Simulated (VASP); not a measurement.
# Ta4N3 in VASP: single point with PBEsol

Aim: the single point of Ta4N3 with PBEsol.

Program: VASP 6.6.1. These are calculated values, not measurements. Logs are shortened: lines on timing, memory, paths and dates and some standing lists are left out, and cuts for length are marked.

## 1. The cell of the first run

The cell holds a slab with vacuum, 7 atoms: a = 2.926 Å, b = 2.926 Å, c = 30.154 Å, α = 90.00°, β = 90.00°, γ = 120.00°.

## 2. Single point, PBEsol

Input file INCAR:

```
  PREC = Accurate
  ENCUT = 520
  EDIFF = 1E-6
  ISMEAR = 1
  SIGMA = 0.1
  LREAL = F
  LASPH = T
  NELM = 120
  ALGO = Normal
  ISIF = 2
  LWAVE = F
  LCHARG = F
  LDIPOL = T
  IDIPOL = 3
  DIPOL = 0.5 0.5 0.342
  GGA = PS
  NBANDS = 38
  GGA_COMPAT = F
  NELMDL = -8
```

Input file KPOINTS:

```
regular mesh
0
Gamma
  15 15 1
```

Input file POSCAR:

```
Ta4N3
1.0
    2.9261087189      0.0000000000      0.0000000000
   -1.4630543595      2.5340844848      0.0000000000
    0.0000000000      0.0000000000     30.1540166098
Ta N
4 3
Direct
    0.0000000000      0.0000000000      0.1989784670
    0.0000000000      0.0000000000      0.2937873802
    0.0000000000      0.0000000000      0.3892518332
    0.0000000000      0.0000000000      0.4841965245
    0.3333333333      0.6666666667      0.2470638432
    0.3333333333      0.6666666667      0.3413911532
    0.3333333333      0.6666666667      0.4359455316
```

Potentials or basis: VASP PAW PBE potentials, release 64 (Ta_pv, N).

Started as:

```sh
> cat potpaw_PBE.64/Ta_pv/POTCAR potpaw_PBE.64/N/POTCAR > POTCAR
> mpirun -np 1 vasp_std > vasp.out
```

OUTCAR:

```text
PREC = Accurate
   ENCUT = 520
   EDIFF = 1E-6
   ISMEAR = 1
   LREAL = F
   LASPH = T
   NELM = 120
   ISIF = 2
   GGA = PS
   NELMDL = -8

 ion  position               nearest neighbor table
   1  0.000  0.000  0.199-   5 2.23   5 2.23   5 2.23   2 2.86
   2  0.000  0.000  0.294-   5 2.20   5 2.20   5 2.20   6 2.22   6 2.22   6 2.22   1 2.86   3 2.88

   3  0.000  0.000  0.389-   7 2.20   7 2.20   7 2.20   6 2.22   6 2.22   6 2.22   4 2.86   2 2.88

   4  0.000  0.000  0.484-   7 2.23   7 2.23   7 2.23   3 2.86
   5  0.333  0.667  0.247-   2 2.20   2 2.20   2 2.20   1 2.23   1 2.23   1 2.23
   6  0.333  0.667  0.341-   2 2.22   2 2.22   2 2.22   3 2.22   3 2.22   3 2.22
   7  0.333  0.667  0.436-   3 2.20   3 2.20   3 2.20   4 2.23   4 2.23   4 2.23

  LATTYP: Found a hexagonal cell.
 ALAT       =     2.9261087189
 C/A-ratio  =    10.3051593453

  Lattice vectors:

 A1 = (   2.9261087189,   0.0000000000,   0.0000000000)
 A2 = (  -1.4630543595,   2.5340844848,   0.0000000000)
 A3 = (   0.0000000000,   0.0000000000,  30.1540166098)

Analysis of symmetry for initial positions (statically):
=====================================================================
 Subroutine PRICEL returns:
 Original cell was already a primitive cell.

 Routine SETGRP: Setting up the symmetry group for a
 hexagonal supercell.

 Subroutine GETGRP returns: Found  6 space group operations
 (whereof  6 operations were pure point group operations)
 out of a pool of 24 trial point group operations.

The static configuration has the point symmetry C_3v.

Analysis of symmetry for dynamics (positions and initial velocities):
=====================================================================
 Subroutine PRICEL returns:
 Original cell was already a primitive cell.

 Routine SETGRP: Setting up the symmetry group for a
 hexagonal supercell.

 Subroutine GETGRP returns: Found  6 space group operations
 (whereof  6 operations were pure point group operations)
 out of a pool of 24 trial point group operations.

The dynamic configuration has the point symmetry C_3v.

 Subroutine INISYM returns: Found  6 space group operations
 (whereof  6 operations are pure point group operations),
 and found     1 'primitive' translations

----------------------------------------------------------------------------------------

                                     Primitive cell

  volume of cell :     223.5922

  direct lattice vectors                    reciprocal lattice vectors
     2.926108719  0.000000000  0.000000000     0.341750802  0.197309917  0.000000000
    -1.463054360  2.534084485  0.000000000     0.000000000  0.394619834  0.000000000
     0.000000000  0.000000000 30.154016610     0.000000000  0.000000000  0.033163078

  length of vectors
     2.926108719  2.926108719 30.154016610     0.394619835  0.394619834  0.033163078

  position of ions in fractional coordinates (direct lattice)
     0.000000000  0.000000000  0.198978467
     0.000000000  0.000000000  0.293787380
     0.000000000  0.000000000  0.389251833
     0.000000000  0.000000000  0.484196524
     0.333333333  0.666666667  0.247063843
     0.333333333  0.666666667  0.341391153
     0.333333333  0.666666667  0.435945532

  ion indices of the primitive-cell ions
   primitive index   ion index
                 1           1
                 2           2
                 3           3
                 4           4
                 5           5
                 6           6
                 7           7

----------------------------------------------------------------------------------------

 KPOINTS: regular mesh

Automatic generation of k-mesh.
 Grid dimensions read from file:
 generate k-points for:   15   15    1

 Generating k-lattice:

  Cartesian coordinates                     Fractional coordinates (reciprocal lattice)
     0.022783387  0.013153994  0.000000000     0.066666667  0.000000000  0.000000000
     0.000000000  0.026307989  0.000000000     0.000000000  0.066666667  0.000000000
     0.000000000  0.000000000  0.033163078     0.000000000  0.000000000  1.000000000

  Length of vectors
     0.026307989  0.026307989  0.033163078

  Shift w.r.t. Gamma in fractional coordinates (k-lattice)
     0.000000000  0.000000000  0.000000000

 Subroutine IBZKPT returns following result:
 ===========================================

 Found     27 irreducible k-points:

 Following reciprocal coordinates:
            Coordinates               Weight
  0.000000  0.000000  0.000000      1.000000
  0.066667 -0.000000  0.000000      6.000000
  0.133333 -0.000000  0.000000      6.000000
  0.200000  0.000000  0.000000      6.000000
  0.266667 -0.000000  0.000000      6.000000
  0.333333 -0.000000  0.000000      6.000000
[... 16 lines left out ...]
  0.333333  0.200000  0.000000     12.000000
  0.400000  0.200000  0.000000      6.000000
 [... further k-points ...]
   k-points           NKPTS =     27   k-points in BZ     NKDIM =     27   number of bands    NBANDS=     38
   number of dos      NEDOS =    301   number of ions     NIONS =      7
   total plane-waves  NPLWV = 129024
   dimension x,y,z NGX =    24 NGY =   24 NGZ =  224
   dimension x,y,z NGXF=    48 NGYF=   48 NGZF=  448
   ions per type =               4   3
   NGX,Y,Z   is equivalent  to a cutoff of  13.64, 13.64, 12.35 a.u.
   NGXF,Y,Z  is equivalent  to a cutoff of  27.27, 27.27, 24.70 a.u.
 SYSTEM =  unknown system
   PREC   = accura    normal or accurate (medium, high low for compatibility)
   ISTART =      0    job   : 0-new  1-cont  2-samecut
   ICHARG =      2    charge: 1-file 2-atom 10-const
   ISPIN  =      1    spin polarized calculation?
   LNONCOLLINEAR =      F non collinear calculations
   LSORBIT =      F    spin-orbit coupling
   LASPH  =      T    aspherical Exc in radial PAW
   ENCUT  =  520.0 eV  38.22 Ry    6.18 a.u.   5.44  5.44 56.07*2*pi/ulx,y,z
   NELM   =    120;   NELMIN=  2; NELMDL= -8     # of ELM steps
   EDIFF  = 0.1E-05   stopping-criterion for ELM
   LREAL  =      F    real-space projection
[... 7 lines left out ...]
   TEBEG  =    0.0;   TEEND  =   0.0 temperature during run
   PSTRESS=    0.0 pullay stress
   NELECT =      59.0000    total number of electrons
   NUPDOWN=      -1.0000    fix difference up-down
   EMIN   =  10.00;   EMAX   =-10.00  energy-range for DOS
   EFERMI =   0.00;   METHOD = LEGACY
   ISMEAR =     1;   SIGMA  =   0.10  broadening in eV -4-tet -1-fermi 0-gaus
   EFERMI_NEDOS =   21; number of points for ismear=-14 and -15
   IALGO  =     38    algorithm
   IMIX   =      4    mixing-type and parameters
     AMIX     =   0.40;   BMIX     =  1.00
     AMIX_MAG =   1.60;   BMIX_MAG =  1.00
  volume/ion in A,a.u.               =      31.94       215.55
  Fermi-wavevector in a.u.,A,eV,Ry     =   1.050042  1.984291 15.001618  1.102588
  Thomas-Fermi vector in A             =   2.185029
   LORBIT       =      0    0 simple, 1 ext, 2 COOP (PROOUT), +10 PAW based schemes
   GGA     = PS    functional components
   LHFCALC =     F    Hartree Fock is set to
   AEXX    =    0.0000 exact exchange contribution
   IVDW    =     0    specifies the selected vdW correction
   LEPSILON=     F    determine dielectric tensor
   LRPA    =     F    only Hartree local field effects (RPA)
 non-spin polarized calculation
 Methfessel and Paxton  Order N= 1 SIGMA  =   0.10
  energy-cutoff  :      520.00
  volume of cell :      223.59
 maximum number of plane-waves:      6173
 NGX is ok and might be reduce to    24
   NGX = 11   NGY = 11   NGZ =113

 dipolmoment           0.000000      0.000000     -0.000045 electrons x Angstroem

 number of electron      59.0000008 magnetization

 dipolmoment           0.000000      0.000000      0.000007 electrons x Angstroem

 Free energy of the ion-electron system (eV)
  ---------------------------------------------------
  ext. energy  EPLUGINS =         0.00000000
  ---------------------------------------------------
  free energy    TOTEN  =       -80.81059176 eV

  energy without entropy =      -80.81115140  energy(sigma->0) =      -80.81077831

 E-fermi :  -0.4407     XC(G=0):  -5.6162

 val. band max:       -0.4704977388   @ k =   0.3333   0.2000   0.0000
 cond. band min:      -0.4215892502   @ k =   0.0667  -0.0000   0.0000
 fundamental gap:      0.0489084886
 Fermi energy:        -0.4407323739

 k-point     1 :       0.0000    0.0000    0.0000
  band No.  band energies     occupation
      1     -35.8910      2.00000
      2     -35.5342      2.00000
      3     -35.1260      2.00000
      4     -35.0063      2.00000
      5     -34.8011      2.00000
      6     -34.8011      2.00000
[... 30 lines left out ...]
     37       2.0764      0.00000
     38       2.0764      0.00000

 k-point     2 :       0.0667   -0.0000    0.0000
  band No.  band energies     occupation
      1     -35.8800      2.00000
      2     -35.5253      2.00000
      3     -35.1196      2.00000
      4     -35.0001      2.00000
      5     -34.8509      2.00000
      6     -34.8118      2.00000
[... 30 lines left out ...]
     37       2.0220      0.00000
     38       2.0648      0.00000

 k-point     3 :       0.1333   -0.0000    0.0000
  band No.  band energies     occupation
      1     -35.8488      2.00000
      2     -35.5002      2.00000
      3     -35.1033      2.00000
      4     -34.9880      2.00000
      5     -34.9827      2.00000
      6     -34.9384      2.00000
[... 30 lines left out ...]
     37       2.1268      0.00000
     38       2.4610      0.00000

 k-point     4 :       0.2000    0.0000    0.0000
  band No.  band energies     occupation
      1     -35.8023      2.00000
      2     -35.4635      2.00000
      3     -35.1965      2.00000
      4     -35.1282      2.00000
      5     -35.0666      2.00000
      6     -34.9570      2.00000
[... 30 lines left out ...]
     37       2.2534      0.00000
     38       2.9415      0.00000
[... 703 lines left out ...]
      4     -35.3295      2.00000
      5     -35.1911      2.00000
      6     -35.1332      2.00000
[... 30 lines left out ...]
     37       3.7483      0.00000
     38       4.2903      0.00000

 k-point    23 :       0.3333    0.2000    0.0000
  band No.  band energies     occupation
      1     -35.7292      2.00000
      2     -35.6466      2.00000
      3     -35.6168      2.00000
      4     -35.3082      2.00000
      5     -35.2578      2.00000
      6     -35.1971      2.00000
[... 30 lines left out ...]
     37       3.9771      0.00000
     38       4.1257      0.00000

 k-point    24 :       0.4000    0.2000    0.0000
  band No.  band energies     occupation
      1     -35.7490      2.00000
      2     -35.6655      2.00000
      3     -35.6072      2.00000
      4     -35.3004      2.00000
      5     -35.2821      2.00000
      6     -35.2203      2.00000
[... 30 lines left out ...]
     37       3.8051      0.00000
     38       4.3007      0.00000

 [... further k-points ...]

------------------------ aborting loop because EDIFF is reached ----------------------------------------

 vacuum level on the upper side and lower side of the slab       (xc-potential included)        -0.138        -0.125

  FORCE on cell =-STRESS in cart. coord.  units (eV):
  Direction    XX          YY          ZZ          XY          YZ          ZX
  --------------------------------------------------------------------------------------
  -------------------------------------------------------------------------------------
  Total       -3.8863830     -3.8863830      0.2184575      0.0000000      0.0000000      0.0000000
  in kB      -27.8483495    -27.8483495      1.5653836      0.0000000      0.0000000      0.0000000
  external PRESSURE =     -18.0437718 kB  Pullay stress =       0.0000000 kB

 VOLUME and BASIS-vectors are now :
 -----------------------------------------------------------------------------
  energy-cutoff  :      520.00
  volume of cell :      223.59
      direct lattice vectors                 reciprocal lattice vectors
     2.926108719  0.000000000  0.000000000     0.341750802  0.197309917  0.000000000
    -1.463054360  2.534084485  0.000000000     0.000000000  0.394619834  0.000000000
     0.000000000  0.000000000 30.154016610     0.000000000  0.000000000  0.033163078

 POSITION                                       TOTAL-FORCE (eV/Angst)
 -----------------------------------------------------------------------------------
      0.00000      0.00000      6.00000         0.000000     -0.000000     -0.043662
      0.00000      0.00000      8.85887         0.000000     -0.000000     -0.061928
      0.00000      0.00000     11.73751         0.000000     -0.000000      0.030131
      0.00000      0.00000     14.60047        -0.000000     -0.000000     -0.034554
     -0.00000      1.68939      7.44997         0.000000     -0.000000      0.000697
     -0.00000      1.68939     10.29431        -0.000000      0.000000      0.069339
     -0.00000      1.68939     13.14551        -0.000000     -0.000000      0.039977
 -----------------------------------------------------------------------------------
    total drift:                                0.000000     -0.000000      0.000032

  FREE ENERGIE OF THE ION-ELECTRON SYSTEM (eV)
  ---------------------------------------------------
  free  energy   TOTEN  =       -80.8105917598 eV

  energy  without entropy=      -80.8111514014  energy(sigma->0) =      -80.81077831

 vacuum level on the upper side and lower side of the slab         4.600         4.611
```

It took 8.8 min on 1 thread of Intel Xeon (Emerald Rapids), shared host; peak memory 0.47 GiB.

Results:

```yaml
Free_energy: -80.8106 eV
Largest_force: 0.069 eV/Å
Band_gap_on_the_k_mesh: zero (an odd number of electrons rules out a gap without spin polarisation)
```

Forces on the atoms (eV/Å):
```
Ta   0.000  0.000 -0.044
Ta   0.000  0.000 -0.062
Ta   0.000  0.000  0.030
Ta   0.000  0.000 -0.035
N    0.000  0.000  0.001
N    0.000  0.000  0.069
N    0.000  0.000  0.040
```

Caveat: the PAW data sets were made with another functional, which shifts forces and pressure a little; spin-orbit coupling is left out, which moves the levels of the heavy elements; an odd number of electrons without spin polarisation forces a metal; a magnetic or distorted state may lie lower.

The gap in the log of VASP goes by the Fermi energy; the results here count the filled bands.